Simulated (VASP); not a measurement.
# Fe (P6_3/mmc) in VASP: a series of runs, part 2 of 2

VASP 6.6.1.

**3. Single point, PBE, non-collinear spin, typed start, spin-orbit coupling**

This run uses another cell than the first one, of 12.01 Å³/atom.

INCAR reads:

```
SYSTEM = Fe
PREC = Accurate ; ENCUT = 520
EDIFF = 1E-6 ; ISMEAR = -1
SIGMA = 0.05 ; LREAL = .False.
LASPH = .True. ; NELM = 150
ALGO = Normal ; ISIF = 2
LWAVE = .False. ; LCHARG = .False.
MAGMOM = 0 0 2.579 0 0 2.579 ; LORBIT = 11
LSORBIT = .True. ; GGA_COMPAT = .False.
LORBMOM = .True. ; LMAXMIX = 4
GGA = PE ; NBANDS = 28
```

KPOINTS reads:

```
Automatic mesh
0
Gamma
  14 14 7
  0 0 0
```

POSCAR reads:

```
Fe
1.0
    2.5176572888      0.0000000000      0.0000000000
   -1.2588286444      2.1803551701      0.0000000000
    0.0000000000      0.0000000000      4.3745395415
Fe
2
Direct
    0.3333333333      0.6666666667      0.2500000000
    0.6666666667      0.3333333333      0.7500000000
```

Potentials or basis: VASP PAW PBE potentials, release 64 (Fe).

Run with:

```bash
cat potpaw_PBE.64/Fe/POTCAR > POTCAR
mpirun -np 1 vasp_ncl > vasp.out
```

OUTCAR:

```text
SYSTEM = Fe
   PREC = Accurate
   ENCUT = 520
   EDIFF = 1E-6
   ISMEAR = -1
   LREAL = .False.
   LASPH = .True.
   NELM = 150
   ISIF = 2
   LORBIT = 11
   LSORBIT = .True.
   GGA = PE

 ion  position               nearest neighbor table
   1  0.333  0.667  0.250-   2 2.63   2 2.63   2 2.63   2 2.63   2 2.63   2 2.63
   2  0.667  0.333  0.750-   1 2.63   1 2.63   1 2.63   1 2.63   1 2.63   1 2.63

  LATTYP: Found a hexagonal cell.
 ALAT       =     2.5176572888
 C/A-ratio  =     1.7375436923

  Lattice vectors:

 A1 = (   2.5176572888,   0.0000000000,   0.0000000000)
 A2 = (  -1.2588286444,   2.1803551701,   0.0000000000)
 A3 = (   0.0000000000,   0.0000000000,   4.3745395415)

Analysis of symmetry for initial positions (statically):
[... 1037 lines left out ...]
 l=   3
     0.0000000     0.0000000     0.0000000     0.0000000     0.0000000     0.0000000     0.0000000
     0.0000000     0.0000000     0.0000000     0.0000000     0.0000000     0.0000000     0.0000000
     0.0000000     0.0000000     0.0000000     0.0000000     0.0000000     0.0000000     0.0000000
     0.0000000     0.0000000     0.0000000     0.0000000     0.0000000     0.0000000     0.0000000
     0.0000000     0.0000000     0.0000000     0.0000000     0.0000000     0.0000000     0.0000000
     0.0000000     0.0000000     0.0000000     0.0000000     0.0000000     0.0000000     0.0000000
     0.0000000     0.0000000     0.0000000     0.0000000     0.0000000     0.0000000     0.0000000

 total charge

# of ion       s       p       d       tot
------------------------------------------
    1        0.475   0.488   6.209   7.172
    2        0.475   0.488   6.209   7.172
--------------------------------------------------
tot          0.950   0.977  12.419  14.345

 magnetization (x)

# of ion       s       p       d       tot
------------------------------------------
    1        0.000   0.000   0.000   0.000
    2       -0.000   0.000   0.000  -0.000
--------------------------------------------------
tot         -0.000   0.000   0.000   0.000

 magnetization (y)

# of ion       s       p       d       tot
------------------------------------------
    1       -0.000  -0.000  -0.000  -0.000
    2        0.000  -0.000  -0.000  -0.000
--------------------------------------------------
tot         -0.000  -0.000  -0.000  -0.000

 magnetization (z)

# of ion       s       p       d       tot
------------------------------------------
    1       -0.016  -0.035   2.586   2.536
    2       -0.016  -0.035   2.586   2.536
--------------------------------------------------
tot         -0.032  -0.069   5.173   5.072
```

OSZICAR:

```text
N       E                     dE             d eps       ncg     rms          rms(c)
DAV:   1     0.112674107192E+03    0.11267E+03   -0.66783E+03  7624   0.146E+03
DAV:   2    -0.118256431713E+02   -0.12450E+03   -0.11547E+03  7628   0.304E+02
DAV:   3    -0.181170140669E+02   -0.62914E+01   -0.55307E+01  8168   0.957E+01
[... 49 lines left out ...]
DAV:  53    -0.161194085626E+02    0.47783E-05   -0.36447E-05  7828   0.615E-02    0.256E-03
DAV:  54    -0.161194083424E+02    0.22015E-06   -0.14071E-05  7716   0.447E-02    0.224E-03
DAV:  55    -0.161194102616E+02   -0.19192E-05   -0.25491E-05  7944   0.487E-02    0.297E-03
DAV:  56    -0.161194077145E+02    0.25471E-05   -0.26223E-05  7772   0.487E-02    0.147E-03
DAV:  57    -0.161194070779E+02    0.63667E-06   -0.67381E-06  7976   0.301E-02
   1 F= -.16119407E+02 E0= -.16109582E+02  d E =-.196507E-01  mag=    -0.0000    -0.0000     5.0967
```

stdout:

```text
POSCAR found type information on POSCAR Fe
 POSCAR found :  1 types and       2 ions
 scaLAPACK will be used
 LDA part: xc-table for (Slater+PW92), standard interpolation
 POSCAR, INCAR and KPOINTS ok, starting setup
 FFT: planning ... GRIDC
 FFT: planning ... GRID_SOFT
 FFT: planning ... GRID
 WAVECAR not read
 entering main loop
```

It took 6.1 min on 1 thread of Intel Xeon 6975P-C (Granite Rapids), shared host; peak memory 0.29 GiB.

Results:

| Property | Result |
| --- | --- |
| Free energy | -16.1194 eV |
| Pressure | 0.1 GPa |
| Net moment | 5.10 μB per cell |
| Valence electrons inside the program's atomic spheres | Fe 7.17 |

Moments on the atoms (μB; x, y, z):
```
Fe  0.00 0.00 2.54
Fe  0.00 0.00 2.54
```

**4. Single point, PBE, collinear spin, ferromagnetic start**

This run uses another cell than the first one, of 12.01 Å³/atom.

INCAR reads:

```
PREC     = Accurate       # precision mode
ENCUT    = 520            # plane-wave cutoff, eV
EDIFF    = 1E-6           # SCF threshold, eV
ISMEAR   = -1             # smearing method
SIGMA    = 0.05           # smearing width, eV
LREAL    = F              # projectors in reciprocal space
LASPH    = T              # aspherical terms in the spheres
NELM     = 150            # most SCF steps
ALGO     = Normal         # electronic algorithm
ISIF     = 2              # what is computed and relaxed
LWAVE    = F              # write WAVECAR
LCHARG   = F              # write CHGCAR
ISPIN    = 2              # spin polarisation
MAGMOM   = 2.56 2.56      # initial moments
LORBIT   = 11             # projections on sites
LMAXMIX  = 4              # l up to which the mixer works
GGA      = PE             # functional
NBANDS   = 19             # bands
```

KPOINTS reads:

```
Automatic mesh
0
Gamma
  23 23 12
```

POSCAR is that of step 3.

Potentials or basis: VASP PAW PBE potentials, release 64 (Fe).

Run with:

```bash
cat potpaw_PBE.64/Fe/POTCAR > POTCAR
mpirun -np 1 vasp_std > vasp.out
```

OUTCAR:

```text
PREC = Accurate
   ENCUT = 520
   EDIFF = 1E-6
   ISMEAR = -1
   LREAL = F
   LASPH = T
   NELM = 150
   ISIF = 2
   ISPIN = 2
   LORBIT = 11
   GGA = PE

 ion  position               nearest neighbor table
   1  0.333  0.667  0.250-   2 2.63   2 2.63   2 2.63   2 2.63   2 2.63   2 2.63
   2  0.667  0.333  0.750-   1 2.63   1 2.63   1 2.63   1 2.63   1 2.63   1 2.63

  LATTYP: Found a hexagonal cell.
 ALAT       =     2.5176572888
 C/A-ratio  =     1.7375436923

  Lattice vectors:

 A1 = (   2.5176572888,   0.0000000000,   0.0000000000)
[... 1273 lines left out ...]
  external PRESSURE =       3.8867087 kB  Pullay stress =       0.0000000 kB

 VOLUME and BASIS-vectors are now :
 -----------------------------------------------------------------------------
  energy-cutoff  :      520.00
  volume of cell :       24.01
      direct lattice vectors                 reciprocal lattice vectors
     2.517657289  0.000000000  0.000000000     0.397194648  0.229320437  0.000000000
    -1.258828644  2.180355170  0.000000000     0.000000000  0.458640874  0.000000000
     0.000000000  0.000000000  4.374539541     0.000000000  0.000000000  0.228595488

 POSITION                                       TOTAL-FORCE (eV/Angst)
 -----------------------------------------------------------------------------------
     -0.00000      1.45357      1.09363         0.000000      0.000000      0.000000
      1.25883      0.72679      3.28090        -0.000000     -0.000000      0.000000
 -----------------------------------------------------------------------------------
    total drift:                               -0.000000      0.000000     -0.000000

  FREE ENERGIE OF THE ION-ELECTRON SYSTEM (eV)
  ---------------------------------------------------
  free  energy   TOTEN  =       -16.1029601254 eV

  energy  without entropy=      -16.0814742907  energy(sigma->0) =      -16.09221721

 total charge

# of ion       s       p       d       tot
------------------------------------------
    1        0.475   0.489   6.208   7.172
    2        0.475   0.489   6.208   7.172
--------------------------------------------------
tot          0.950   0.978  12.416  14.344

 magnetization (x)

# of ion       s       p       d       tot
------------------------------------------
    1       -0.016  -0.035   2.600   2.549
    2       -0.016  -0.035   2.600   2.549
--------------------------------------------------
tot         -0.032  -0.069   5.199   5.099
```

stdout:

```text
POSCAR found type information on POSCAR Fe
 POSCAR found :  1 types and       2 ions
 scaLAPACK will be used
 LDA part: xc-table for (Slater+PW92), standard interpolation
 POSCAR, INCAR and KPOINTS ok, starting setup
 FFT: planning ... GRIDC
 FFT: planning ... GRID_SOFT
 FFT: planning ... GRID
 WAVECAR not read
 entering main loop
```

Wall time 3.1 min (1 thread of Intel Xeon 6975P-C (Granite Rapids), shared host); peak memory 0.34 GiB.

What came out:

| Property | Result |
| --- | --- |
| Free energy | -16.1030 eV |
| Pressure | 0.4 GPa |
| Net moment | 5.12 μB per cell |
| Site moments | Fe +2.55 μB |
| Valence electrons inside the program's atomic spheres | Fe 7.17 |

**5. Overview**

| potentials or basis | spin | cell | k mesh | cutoff (eV) | smearing | gap on the mesh (eV) | pressure (GPa) | moment (μB) |
| --- | --- | --- | --- | --- | --- | --- | --- | --- |
| VASP PAW PBE potentials, release 64 (Fe_sv) | off | a = 2.394, b = 2.394, c = 3.786 Å, angles 90.0, 90.0, 120.0°, 2 atoms | 24 × 24 × 13 | 690 | fermi-dirac 0.1 eV | none | 27.1 | - |
| VASP PAW PBE potentials, release 64 (Fe) | non-collinear, typed start, SOC | a = 2.518, b = 2.518, c = 4.375 Å, angles 90.0, 90.0, 120.0°, 2 atoms | 14 × 14 × 7 | 520 | fermi-dirac 0.05 eV | - | 0.1 | 5.10 |
| VASP PAW PBE potentials, release 64 (Fe) | collinear, ferromagnetic start | a = 2.518, b = 2.518, c = 4.375 Å, angles 90.0, 90.0, 120.0°, 2 atoms | 23 × 23 × 12 | 520 | fermi-dirac 0.05 eV | none | 0.4 | 5.12 |

Alike in all rows: task single point; level PBE.

Caveats: the cell stands under pressure (at least some runs).

Total energies depend on the potentials used, so only differences within one code and one set of settings carry meaning.
